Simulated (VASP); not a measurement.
# Ge (Im-3m) in VASP: notebook

The runs below take Ge through electric field gradients, with PBE.

Program: VASP 6.6.1. These are calculated values, not measurements. Logs are shortened: lines on timing, memory, paths and dates and some standing lists are left out, and cuts for length are marked.

## Step 1: The cell of the first run

The structure is cubic, space group Im-3m (No. 229). Conventional cell: a = 3.325 Å, b = 3.325 Å, c = 3.325 Å, α = 90.00°, β = 90.00°, γ = 90.00°. Ge (site symmetry m-3m) has 14 Ge at 2.88 to 3.32 Å within 3.8 Å.

This isn't the form of Ge at room conditions, which is diamond.

## Step 2: Electric field gradients, PBE (18.38 Å³/atom)

Input file INCAR:

```
SYSTEM = Ge
  PREC = Accurate
  ENCUT = 520
  EDIFF = 1E-8
  ISMEAR = -1
  SIGMA = 0.03
  LREAL = .FALSE.
  LASPH = .TRUE.
  NELM = 100
  ALGO = Normal
  ISIF = 2
  LWAVE = .FALSE.
  LCHARG = .FALSE.
  GGA = PE
  LEFG = .TRUE.
  NBANDS = 13
```

Input file KPOINTS:

```
regular mesh
0
G
  20 20 20
  0 0 0
```

Input file POSCAR:

```
Ge
1.0
   -1.6624284660      1.6624284660      1.6624284660
    1.6624284660     -1.6624284660      1.6624284660
    1.6624284660      1.6624284660     -1.6624284660
Ge
1
Direct
    0.0000000000      0.0000000000      0.0000000000
```

Potentials or basis: VASP PAW PBE potentials, release 64 (Ge_d).

Run with:

```bash
> cat potpaw_PBE.64/Ge_d/POTCAR > POTCAR
> mpirun -np 1 vasp_std > vasp.out
```

OUTCAR:

```text
SYSTEM = Ge
   PREC = Accurate
   ENCUT = 520
   EDIFF = 1E-8
   ISMEAR = -1
   LREAL = .FALSE.
   LASPH = .TRUE.
   NELM = 100
   ISIF = 2
   GGA = PE

 ion  position               nearest neighbor table
   1  0.000  0.000  0.000-

  LATTYP: Found a body centered cubic cell.
 ALAT       =     3.3248569320

  Lattice vectors:

 A1 = (  -1.6624284660,   1.6624284660,   1.6624284660)
 A2 = (   1.6624284660,  -1.6624284660,   1.6624284660)
 A3 = (   1.6624284660,   1.6624284660,  -1.6624284660)

Analysis of symmetry for initial positions (statically):
=====================================================================
 Subroutine PRICEL returns:
 Original cell was already a primitive cell.

 Routine SETGRP: Setting up the symmetry group for a
 body centered cubic supercell.

 Subroutine GETGRP returns: Found 48 space group operations
 (whereof 48 operations were pure point group operations)
 out of a pool of 48 trial point group operations.

The static configuration has the point symmetry O_h .

Analysis of symmetry for dynamics (positions and initial velocities):
=====================================================================
 Subroutine PRICEL returns:
 Original cell was already a primitive cell.

 Routine SETGRP: Setting up the symmetry group for a
 body centered cubic supercell.

 Subroutine GETGRP returns: Found 48 space group operations
 (whereof 48 operations were pure point group operations)
 out of a pool of 48 trial point group operations.

The dynamic configuration has the point symmetry O_h .

 Subroutine INISYM returns: Found 48 space group operations
 (whereof 48 operations are pure point group operations),
 and found     1 'primitive' translations

----------------------------------------------------------------------------------------

                                     Primitive cell

  volume of cell :      18.3776

  direct lattice vectors                    reciprocal lattice vectors
    -1.662428466  1.662428466  1.662428466     0.000000000  0.300764821  0.300764821
     1.662428466 -1.662428466  1.662428466     0.300764821  0.000000000  0.300764821
     1.662428466  1.662428466 -1.662428466     0.300764821  0.300764821  0.000000000

  length of vectors
     2.879410567  2.879410567  2.879410567     0.425345689  0.425345689  0.425345689

[... 123 lines left out ...]

  energy without entropy =       -4.17198844  energy(sigma->0) =       -4.17256421

 E-fermi :   7.0789     XC(G=0): -11.4353

 val. band max:        7.0786986714   @ k =   0.2000   0.2000   0.0000
 cond. band min:       7.0811352193   @ k =  -0.4000   0.4500   0.3000
 fundamental gap:      0.0024365478
 Fermi energy:         7.0789214760

 k-point     1 :       0.0000    0.0000    0.0000
  band No.  band energies     occupation
      1     -17.7042      2.00000
      2     -17.7042      2.00000
      3     -17.7042      2.00000
      4     -17.6113      2.00000
      5     -17.6113      2.00000
      6      -6.3123      2.00000
      7      16.5072      0.00000
      8      16.5072      0.00000
      9      16.5072      0.00000
     10      22.2195      0.00000
     11      22.2195      0.00000
     12      22.2195      0.00000
     13      24.1755      0.00000
[... 354 lines left out ...]
  band No.  band energies     occupation
      1     -17.7206      2.00000
      2     -17.6891      2.00000
      3     -17.6257      2.00000
      4     -17.6152      2.00000
      5     -17.6049      2.00000
      6      -3.6894      2.00000
      7       7.2109      0.02429
      8      11.2207      0.00000
      9      13.7870      0.00000
     10      18.2841      0.00000
     11      19.9034      0.00000
     12      22.8199      0.00000
     13      27.4338      0.00000

 [... further k-points ...]

------------------------ aborting loop because EDIFF is reached ----------------------------------------

  FORCE on cell =-STRESS in cart. coord.  units (eV):
  Direction    XX          YY          ZZ          XY          YZ          ZX
  --------------------------------------------------------------------------------------
  -------------------------------------------------------------------------------------
  Total        0.3442622      0.3442622      0.3442622     -0.0000000     -0.0000000      0.0000000
  in kB       30.0131091     30.0131091     30.0131091     -0.0000000     -0.0000000      0.0000000
  external PRESSURE =      30.0131091 kB  Pullay stress =       0.0000000 kB

 VOLUME and BASIS-vectors are now :
 -----------------------------------------------------------------------------
  energy-cutoff  :      520.00
  volume of cell :       18.38
      direct lattice vectors                 reciprocal lattice vectors
    -1.662428466  1.662428466  1.662428466     0.000000000  0.300764821  0.300764821
     1.662428466 -1.662428466  1.662428466     0.300764821  0.000000000  0.300764821
     1.662428466  1.662428466 -1.662428466     0.300764821  0.300764821  0.000000000

 POSITION                                       TOTAL-FORCE (eV/Angst)
 -----------------------------------------------------------------------------------
      0.00000      0.00000      0.00000         0.000000     -0.000000      0.000000
 -----------------------------------------------------------------------------------
    total drift:                                0.000000      0.000000      0.000000

  FREE ENERGIE OF THE ION-ELECTRON SYSTEM (eV)
  ---------------------------------------------------
  free  energy   TOTEN  =        -4.1731399892 eV

  energy  without entropy=       -4.1719884401  energy(sigma->0) =       -4.17256421

 Electric field gradients (V/A^2)
---------------------------------------------------------------------
 ion       V_xx      V_yy      V_zz      V_xy      V_xz      V_yz
---------------------------------------------------------------------
   1       0.000     0.000    -0.000    -0.002    -0.002    -0.002
---------------------------------------------------------------------

 Electric field gradients after diagonalization (V/A^2)
 (convention: |V_zz| > |V_xx| > |V_yy|)
----------------------------------------------------------------------
 ion       V_xx      V_yy      V_zz     asymmetry (V_yy - V_xx)/ V_zz
----------------------------------------------------------------------
   1       0.002     0.002    -0.005       0.000
----------------------------------------------------------------------

           NMR quadrupolar parameters

 Cq : quadrupolar parameter    Cq=e*Q*V_zz/h
 eta: asymmetry parameters     (V_yy - V_xx)/ V_zz
 Q  : nuclear electric quadrupole moment in mb (millibarn)
----------------------------------------------------------------------
 ion       Cq(MHz)       eta       Q (mb)
----------------------------------------------------------------------
   1      -0.000       0.000       1.000
----------------------------------------------------------------------
```

OSZICAR:

```text
N       E                     dE             d eps       ncg     rms          rms(c)
DAV:   1     0.627757942948E+02    0.62776E+02   -0.70781E+03  7365   0.301E+03
DAV:   2     0.127079666192E+01   -0.61505E+02   -0.58571E+02  7071   0.424E+02
DAV:   3    -0.411799229889E+01   -0.53888E+01   -0.53532E+01  7607   0.706E+01
DAV:   4    -0.418698814310E+01   -0.68996E-01   -0.68988E-01  7741   0.863E+00
DAV:   5    -0.418761799572E+01   -0.62985E-03   -0.62985E-03  7695   0.910E-01    0.117E+00
DAV:   6    -0.417763531230E+01    0.99827E-02   -0.66848E-03  8436   0.177E+00    0.651E-01
DAV:   7    -0.417329313931E+01    0.43422E-02   -0.46964E-03  8281   0.113E+00    0.596E-02
DAV:   8    -0.417313310553E+01    0.16003E-03   -0.40340E-04  8181   0.465E-01    0.236E-02
DAV:   9    -0.417313953623E+01   -0.64307E-05   -0.60606E-06  7611   0.224E-02    0.559E-03
DAV:  10    -0.417314016526E+01   -0.62903E-06   -0.30218E-07  8151   0.123E-02    0.257E-04
DAV:  11    -0.417314001213E+01    0.15312E-06   -0.15115E-08  6078   0.271E-03    0.576E-05
DAV:  12    -0.417313998887E+01    0.23260E-07   -0.11463E-09  4563   0.513E-04    0.308E-05
DAV:  13    -0.417313998923E+01   -0.35425E-09   -0.14847E-10  3938   0.183E-04
   1 F= -.41731400E+01 E0= -.41725642E+01  d E =-.115155E-02
```

stdout:

```text
POSCAR found type information on POSCAR Ge
 POSCAR found :  1 types and       1 ions
 scaLAPACK will be used
 LDA part: xc-table for (Slater+PW92), standard interpolation
 POSCAR, INCAR and KPOINTS ok, starting setup
 FFT: planning ... GRIDC
 FFT: planning ... GRID_SOFT
 FFT: planning ... GRID
 WAVECAR not read
 entering main loop
ion   1
```

It took 47 s on 1 thread of Intel Xeon Platinum 8488C (Sapphire Rapids), shared host; peak memory 0.18 GiB.

Results:

* Free energy: -4.1731 eV
* Pressure: 3.0 GPa
* Band gap on the k mesh: zero (bands 7 and 8 overlap by 12.54 eV)
* Largest electric field gradient by atom: zero within the noise of the run

Levels at points of the mesh, in eV from the Fermi level:
| k point | band 5 | band 6 | band 7 | band 8 | band 9 | band 10 |
| --- | --- | --- | --- | --- | --- | --- |
| (0.00, 0.00, 0.00) | -24.69 | -13.39 | 9.43 | 9.43 | 9.43 | 15.14 |
| (0.50, 0.00, 0.00) | -24.63 | -7.51 | -5.48 | 4.48 | 6.86 | 9.65 |
| (0.50, 0.50, 0.50) | -24.65 | -2.45 | -0.50 | -0.50 | -0.50 | 4.35 |

Caveat: the cell stands under pressure.

## Step 3: Electric field gradients, PBE (18.76 Å³/atom)

This run uses another cell than the first one, of 18.76 Å³/atom.

Input file INCAR:

```
SYSTEM = Ge
ALGO = Normal
EDIFF = 1E-8
ENCUT = 520
GGA = PE
ISIF = 2
ISMEAR = -1
LASPH = .True.
LCHARG = .False.
LEFG = .True.
LREAL = .False.
LWAVE = .False.
NBANDS = 13
NELM = 80
PREC = Accurate
SIGMA = 0.03
```

Input file KPOINTS:

```
k-points
0
Gamma
  20 20 20
  0 0 0
```

Input file POSCAR:

```
Ge
1.0
   -1.6738938523      1.6738938523      1.6738938523
    1.6738938523     -1.6738938523      1.6738938523
    1.6738938523      1.6738938523     -1.6738938523
Ge
1
Direct
    0.0000000000      0.0000000000      0.0000000000
```

Potentials or basis: VASP PAW PBE potentials, release 64 (Ge_d).

Run with:

```bash
> cat potpaw_PBE.64/Ge_d/POTCAR > POTCAR
> mpirun -np 1 vasp_std > vasp.out
```

OUTCAR:

```text
SYSTEM = Ge
   EDIFF = 1E-8
   ENCUT = 520
   GGA = PE
   ISIF = 2
   ISMEAR = -1
   LASPH = .True.
   LREAL = .False.
   NELM = 80
   PREC = Accurate

 ion  position               nearest neighbor table
   1  0.000  0.000  0.000-

  LATTYP: Found a body centered cubic cell.
 ALAT       =     3.3477877046

  Lattice vectors:

 A1 = (  -1.6738938523,   1.6738938523,   1.6738938523)
 A2 = (   1.6738938523,  -1.6738938523,   1.6738938523)
 A3 = (   1.6738938523,   1.6738938523,  -1.6738938523)

[... 588 lines left out ...]
    total drift:                                0.000000      0.000000     -0.000000

  FREE ENERGIE OF THE ION-ELECTRON SYSTEM (eV)
  ---------------------------------------------------
  free  energy   TOTEN  =        -4.1785230565 eV

  energy  without entropy=       -4.1772827888  energy(sigma->0) =       -4.17790292

 Electric field gradients (V/A^2)
---------------------------------------------------------------------
 ion       V_xx      V_yy      V_zz      V_xy      V_xz      V_yz
---------------------------------------------------------------------
   1      -0.000    -0.000     0.000    -0.003    -0.003    -0.003
---------------------------------------------------------------------

 Electric field gradients after diagonalization (V/A^2)
 (convention: |V_zz| > |V_xx| > |V_yy|)
----------------------------------------------------------------------
 ion       V_xx      V_yy      V_zz     asymmetry (V_yy - V_xx)/ V_zz
----------------------------------------------------------------------
   1       0.003     0.003    -0.006       0.000
----------------------------------------------------------------------

           NMR quadrupolar parameters

 Cq : quadrupolar parameter    Cq=e*Q*V_zz/h
 eta: asymmetry parameters     (V_yy - V_xx)/ V_zz
 Q  : nuclear electric quadrupole moment in mb (millibarn)
----------------------------------------------------------------------
 ion       Cq(MHz)       eta       Q (mb)
----------------------------------------------------------------------
   1      -0.000       0.000       1.000
----------------------------------------------------------------------
```

Run time: 36 s. Hardware: 1 thread of Intel Xeon Platinum 8488C (Sapphire Rapids), shared host; peak memory 0.18 GiB.

Results:

- Free energy: -4.1785 eV
- Pressure: 1.4 GPa
- Band gap on the k mesh: zero (bands 7 and 8 overlap by 12.24 eV)
- Largest electric field gradient by atom: zero within the noise of the run

Levels at points of the mesh, in eV from the Fermi level:
```tsv
k point	band 5	band 6	band 7	band 8	band 9	band 10
(0.00, 0.00, 0.00)	-24.69	-13.22	9.21	9.21	9.21	14.98
(0.50, 0.00, 0.00)	-24.63	-7.48	-5.36	4.39	6.75	9.52
(0.50, 0.50, 0.50)	-24.65	-2.59	-0.47	-0.47	-0.47	4.37
```

(Continued in part 2 of 2.)
